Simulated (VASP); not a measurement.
# GaN (P6_3mc) in VASP: single point with PBE

Aim: the single point of GaN with PBE.

All numbers are computed with VASP 6.6.1; they aren't measurements. Logs are shortened: lines on timing, memory, paths and dates and some standing lists are left out, and cuts for length are marked.

### Step 1. The cell of the first run

It takes space group P6_3mc (No. 186, hexagonal). Conventional cell: a = 3.218 Å, b = 3.218 Å, c = 5.243 Å, α = 90.00°, β = 90.00°, γ = 120.00°. Ga (site symmetry 3m) has 4 N at 1.97 to 1.98 Å within 2.6 Å. Within 2.6 Å of N (site symmetry 3m) lie 4 Ga at 1.97 to 1.98 Å.

### Step 2. Single point, PBE

INCAR

```
SYSTEM = GaN
PREC = Accurate
ENCUT = 520
EDIFF = 1E-6
ISMEAR = 0
SIGMA = 0.01
LREAL = Auto
LASPH = .TRUE.
NELM = 60
ALGO = Normal
ISIF = 2
LWAVE = .FALSE.
LCHARG = .FALSE.
GGA = PE
NBANDS = 86
```

KPOINTS

```
regular mesh
0
G
  3 3 3
  0 0 0
```

POSCAR

```
GaN
1.0
    0.0000000000      0.0000000000     -5.2431683713
   -3.2183708025     -5.5743817476      0.0000000000
   -3.2183708025      5.5743817476      0.0000000000
Ga N
8 8
Direct
    0.5008651418      0.1666666667      0.8333333333
    0.5008651418      0.1666666667      0.3333333333
    0.5008651418      0.6666666667      0.8333333333
    0.5008651418      0.6666666667      0.3333333333
    0.0008651418      0.3333333333      0.1666666667
    0.0008651418      0.3333333333      0.6666666667
    0.0008651418      0.8333333333      0.1666666667
    0.0008651418      0.8333333333      0.6666666667
    0.1241348582      0.1666666667      0.8333333333
    0.1241348582      0.1666666667      0.3333333333
    0.1241348582      0.6666666667      0.8333333333
    0.1241348582      0.6666666667      0.3333333333
    0.6241348582      0.3333333333      0.1666666667
    0.6241348582      0.3333333333      0.6666666667
    0.6241348582      0.8333333333      0.1666666667
    0.6241348582      0.8333333333      0.6666666667
```

Potentials or basis: VASP PAW PBE potentials, release 64 (Ga_d, N).

Started as:

```console
$ cat potpaw_PBE.64/Ga_d/POTCAR potpaw_PBE.64/N/POTCAR > POTCAR
$ mpirun -np 1 vasp_std > vasp.out
```

OUTCAR:

```text
SYSTEM = GaN
   PREC = Accurate
   ENCUT = 520
   EDIFF = 1E-6
   ISMEAR = 0
   LREAL = Auto
   LASPH = .TRUE.
   NELM = 60
   ISIF = 2
   GGA = PE

 ion  position               nearest neighbor table
   1  0.501  0.167  0.833-  14 1.97  13 1.97  16 1.97   9 1.98
   2  0.501  0.167  0.333-  13 1.97  14 1.97  15 1.97  10 1.98
   3  0.501  0.667  0.833-  16 1.97  15 1.97  14 1.97  11 1.98
   4  0.501  0.667  0.333-  15 1.97  13 1.97  16 1.97  12 1.98
   5  0.001  0.333  0.167-  10 1.97   9 1.97  12 1.97  13 1.98
   6  0.001  0.333  0.667-   9 1.97  10 1.97  11 1.97  14 1.98
[... 8 lines left out ...]
  15  0.624  0.833  0.167-   4 1.97   3 1.97   2 1.97   7 1.98
  16  0.624  0.833  0.667-   3 1.97   1 1.97   4 1.97   8 1.98
[... 7 lines left out ...]
 A1 = (  -3.2183708025,  -5.5743817476,   0.0000000000)
 A2 = (  -3.2183708025,   5.5743817476,   0.0000000000)
 A3 = (   0.0000000000,   0.0000000000,  -5.2431683713)

Analysis of symmetry for initial positions (statically):
=====================================================================
 Subroutine PRICEL returns following result:

  LATTYP: Found a hexagonal cell.
 ALAT       =     3.2183708025
 C/A-ratio  =     1.6291374403

  Lattice vectors:

 A1 = (  -1.6091854012,  -2.7871908738,   0.0000000000)
 A2 = (  -1.6091854013,   2.7871908738,   0.0000000000)
 A3 = (   0.0000000000,   0.0000000000,  -5.2431683713)

   4 primitive cells build up your supercell.

 Routine SETGRP: Setting up the symmetry group for a
 hexagonal supercell.

 Subroutine GETGRP returns: Found 12 space group operations
 (whereof  6 operations were pure point group operations)
 out of a pool of 24 trial point group operations.

The static configuration has the point symmetry C_3v.
 The point group associated with its full space group is C_6v.

Analysis of symmetry for dynamics (positions and initial velocities):
=====================================================================
 Subroutine PRICEL returns following result:

  LATTYP: Found a hexagonal cell.
 ALAT       =     3.2183708025
 C/A-ratio  =     1.6291374403

  Lattice vectors:

 A1 = (  -1.6091854012,  -2.7871908738,   0.0000000000)
 A2 = (  -1.6091854013,   2.7871908738,   0.0000000000)
 A3 = (   0.0000000000,   0.0000000000,  -5.2431683713)

   4 primitive cells build up your supercell.

 Routine SETGRP: Setting up the symmetry group for a
 hexagonal supercell.

 Subroutine GETGRP returns: Found 12 space group operations
 (whereof  6 operations were pure point group operations)
 out of a pool of 24 trial point group operations.

[... 93 lines left out ...]
   ISYM   =      2    0-nonsym 1-usesym 2-fastsym
   POTIM  = 0.5000    time-step for ionic-motion
   TEBEG  =    0.0;   TEEND  =   0.0 temperature during run
   PSTRESS=    0.0 pullay stress
   NELECT =     144.0000    total number of electrons
   NUPDOWN=      -1.0000    fix difference up-down
   EMIN   =  10.00;   EMAX   =-10.00  energy-range for DOS
   EFERMI =   0.00;   METHOD = LEGACY
   ISMEAR =     0;   SIGMA  =   0.01  broadening in eV -4-tet -1-fermi 0-gaus
   EFERMI_NEDOS =   21; number of points for ismear=-14 and -15
   IALGO  =     38    algorithm
   IMIX   =      4    mixing-type and parameters
     AMIX     =   0.40;   BMIX     =  1.00
     AMIX_MAG =   1.60;   BMIX_MAG =  1.00
  volume/ion in A,a.u.               =      11.76        79.35
  Fermi-wavevector in a.u.,A,eV,Ry     =   1.497534  2.829930 30.512551  2.242609
  Thomas-Fermi vector in A             =   2.609410
   LORBIT       =      0    0 simple, 1 ext, 2 COOP (PROOUT), +10 PAW based schemes
   GGA     = PE    functional components
   LHFCALC =     F    Hartree Fock is set to
   AEXX    =    0.0000 exact exchange contribution
   IVDW    =     0    specifies the selected vdW correction
   LEPSILON=     F    determine dielectric tensor
   LRPA    =     F    only Hartree local field effects (RPA)
 non-spin polarized calculation
 Gauss-broadening in eV      SIGMA  =   0.01
  energy-cutoff  :      520.00
  volume of cell :      188.13
 maximum number of plane-waves:      5076
 NGX is ok and might be reduce to    40
   NGX = 19   NGY = 23   NGZ = 23

 number of electron     143.9999826 magnetization

 Free energy of the ion-electron system (eV)
  ---------------------------------------------------
  ext. energy  EPLUGINS =         0.00000000
  ---------------------------------------------------
  free energy    TOTEN  =       -97.28573738 eV

  energy without entropy =      -97.28573738  energy(sigma->0) =      -97.28573738

 E-fermi :   5.0574     XC(G=0): -11.5140

 val. band max:        5.0131803731   @ k =   0.0000   0.0000   0.0000
 cond. band min:       6.7273195273   @ k =   0.0000   0.0000   0.0000
 fundamental gap:      1.7141391543
 Fermi energy:         5.0574378445

 k-point     1 :       0.0000    0.0000    0.0000
  band No.  band energies     occupation
      1     -10.7235      2.00000
      2      -9.9080      2.00000
      3      -9.9080      2.00000
      4      -9.9080      2.00000
      5      -9.9010      2.00000
      6      -9.7561      2.00000
[... 511 lines left out ...]
     83      12.1958      0.00000
     84      12.1965      0.00000
 [bands above 84 left out]

------------------------ aborting loop because EDIFF is reached ----------------------------------------

  FORCE on cell =-STRESS in cart. coord.  units (eV):
  Direction    XX          YY          ZZ          XY          YZ          ZX
  --------------------------------------------------------------------------------------
  -------------------------------------------------------------------------------------
  Total        0.0526746      0.0526746      0.0325974      0.0000000      0.0000000      0.0000000
  in kB        0.4485960      0.4485960      0.2776108      0.0000000      0.0000000      0.0000000
  external PRESSURE =       0.3916009 kB  Pullay stress =       0.0000000 kB

 VOLUME and BASIS-vectors are now :
 -----------------------------------------------------------------------------
  energy-cutoff  :      520.00
  volume of cell :      188.13
      direct lattice vectors                 reciprocal lattice vectors
     0.000000000  0.000000000 -5.243168371     0.000000000  0.000000000 -0.190724373
    -3.218370802 -5.574381748  0.000000000    -0.155358108 -0.089696046  0.000000000
    -3.218370802  5.574381748  0.000000000    -0.155358108  0.089696046  0.000000000

 POSITION                                       TOTAL-FORCE (eV/Angst)
 -----------------------------------------------------------------------------------
     -3.21837      3.71625     -2.62612        -0.000000     -0.000000      0.000999
     -1.60919      0.92906     -2.62612        -0.000000      0.000000      0.000999
     -4.82756      0.92906     -2.62612        -0.000000     -0.000000      0.000999
     -3.21837     -1.85813     -2.62612        -0.000000     -0.000000      0.000999
     -1.60919     -0.92906     -0.00454         0.000000      0.000000      0.000999
     -3.21837      1.85813     -0.00454         0.000000     -0.000000      0.000999
[... 8 lines left out ...]
     -3.21837     -3.71625     -3.27244        -0.000000     -0.000000     -0.000999
     -4.82756     -0.92906     -3.27244        -0.000000     -0.000000     -0.000999
 -----------------------------------------------------------------------------------
    total drift:                               -0.000025      0.000039      0.007312

  FREE ENERGIE OF THE ION-ELECTRON SYSTEM (eV)
  ---------------------------------------------------
  free  energy   TOTEN  =       -97.2857373773 eV

  energy  without entropy=      -97.2857373773  energy(sigma->0) =      -97.28573738
```

stdout:

```text
POSCAR found type information on POSCAR GaN
 POSCAR found :  2 types and      16 ions
 scaLAPACK will be used
 LDA part: xc-table for (Slater+PW92), standard interpolation
 POSCAR, INCAR and KPOINTS ok, starting setup
 FFT: planning ... GRIDC
 FFT: planning ... GRID_SOFT
 FFT: planning ... GRID
 WAVECAR not read
 entering main loop
```

It took 3.1 min on 1 thread of AMD EPYC 7R13 (Zen 3), shared host; peak memory 0.28 GiB.

Results:

```
Free energy            : -97.2857 eV
Pressure               : 0.0 GPa
Band gap on the k mesh : 1.71 eV
```
